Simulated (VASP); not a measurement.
A run of VASP 6.6.1 is set up as follows.

File INCAR:

```
SYSTEM = Fe
ALGO     = Normal         ! electronic algorithm
DIPOL    = 0.5 0.5 0.500
EDIFF    = 1E-7           ! SCF threshold, eV
ENCUT    = 520            ! plane-wave cutoff, eV
GGA      = PS             ! functional
IDIPOL   = 3            
ISIF     = 2              ! what is computed and relaxed
ISMEAR   = -1             ! smearing method
ISPIN    = 2              ! spin polarisation
LASPH    = .True.         ! aspherical terms in the spheres
LCHARG   = .False.        ! write CHGCAR
LDIPOL   = .True.       
LMAXMIX  = 4              ! l up to which the mixer works
LORBIT   = 11             ! projections on sites
LREAL    = .False.        ! projectors in reciprocal space
LWAVE    = .False.        ! write WAVECAR
MAGMOM   = 2.5            ! initial moments
NBANDS   = 14             ! bands
NELM     = 150            ! most SCF steps
PREC     = Accurate       ! precision mode
SIGMA    = 0.1            ! smearing width, eV
```

KPOINTS

```
k-points
0
Gamma
  18 18 1
  0 0 0
```

The input POSCAR:

```
Fe
1.0
    2.4145914292      0.0000000000      0.0000000000
   -0.8048638097      2.2764986311      0.0000000000
    0.0000000000      0.0000000000     16.0000000000
Fe
1
Direct
    0.0000000000      0.0000000000      0.5000000000
```

Potentials or basis: VASP PAW PBE potentials, release 64 (Fe).

Command:

```bash
$ cat potpaw_PBE.64/Fe/POTCAR > POTCAR
$ mpirun -np 1 vasp_std > vasp.out
```

Task: Predict the site moments.

Result: Fe +2.77 μB.

Task: Predict the net moment.

Result: 2.85 μB per cell.

The PBEsol single point behind this took 3.4 min of wall time on one MPI rank of AMD EPYC 9R45 (Zen 5). The host was shared with other jobs, which can slow a run.
